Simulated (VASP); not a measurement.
Wanted: the native input for a VASP 6.6.1 run.

```yaml
Task: relaxation of cell and atoms
Functional: PBE
Dispersion: D3(BJ)
Potentials_or_basis: VASP PAW PBE potentials, release 64 (Cr_pv)
Cutoff: 500 eV
k_mesh: 14 × 14 × 14
Occupations: gaussian, width 0.1 eV
Spin: no spin polarisation
Dipole_correction: no
Further_INCAR_settings: ALGO = Normal; EDIFF = 1e-07; IBRION = 2; EDIFFG = -0.005; NSW = 100; ISIF = 3
```

The structure of Cr lies in POSCAR:

```
Cr
1.0
    2.8211466467      0.0000000000      0.0000000000
    0.0000000000      2.8211466467      0.0000000000
    0.0000000000      0.0000000000      2.8211466467
Cr
2
Direct
    0.0000000000      0.0000000000      0.0000000000
    0.5000000000      0.5000000000      0.5000000000
```

These files were run (other wordings do the same):

INCAR

```
PREC     = Accurate       # precision mode
ENCUT    = 500            # plane-wave cutoff, eV
EDIFF    = 1E-7           # SCF threshold, eV
ISMEAR   = 0              # smearing method
SIGMA    = 0.1            # smearing width, eV
LREAL    = False          # projectors in reciprocal space
LASPH    = True           # aspherical terms in the spheres
NELM     = 120            # most SCF steps
ALGO     = Normal         # electronic algorithm
ISIF     = 3              # what is computed and relaxed
LWAVE    = False          # write WAVECAR
LCHARG   = False          # write CHGCAR
GGA      = PE             # functional
IVDW     = 12             # dispersion correction
IBRION   = 2              # ionic algorithm
NSW      = 100            # ionic steps
EDIFFG   = -0.005         # ionic threshold
GGA_COMPAT= False        
NELMIN   = 4
```

KPOINTS

```
Automatic mesh
0
Gamma
  14 14 14
```

Potentials or basis: VASP PAW PBE potentials, release 64 (Cr_pv).

Launch:

```console
$ cat potpaw_PBE.64/Cr_pv/POTCAR > POTCAR
$ mpirun -np 1 vasp_std > vasp.out
```

Results of the run:

- Relaxed volume: 11.21 Å³/atom
- Relaxed cell: a = 2.820 Å, b = 2.820 Å, c = 2.820 Å, α = 90.00°, β = 90.00°, γ = 90.00°
- Space group after relaxing (to 0.1 Å): Im-3m (No. 229)
- Energy gained by relaxing: 0.0 meV/atom
- Ionic steps: 3
- Pressure after relaxing: 0.0 GPa
- Band gap on the k mesh: zero (bands 12 and 13 overlap by 1.61 eV)
- Dispersion energy per atom: -0.511 eV

Caveat: the run has no spin polarisation.

Run time: 59 s on 1 thread of Intel Xeon 8481C, on a shared host, peak memory 0.17 GiB.
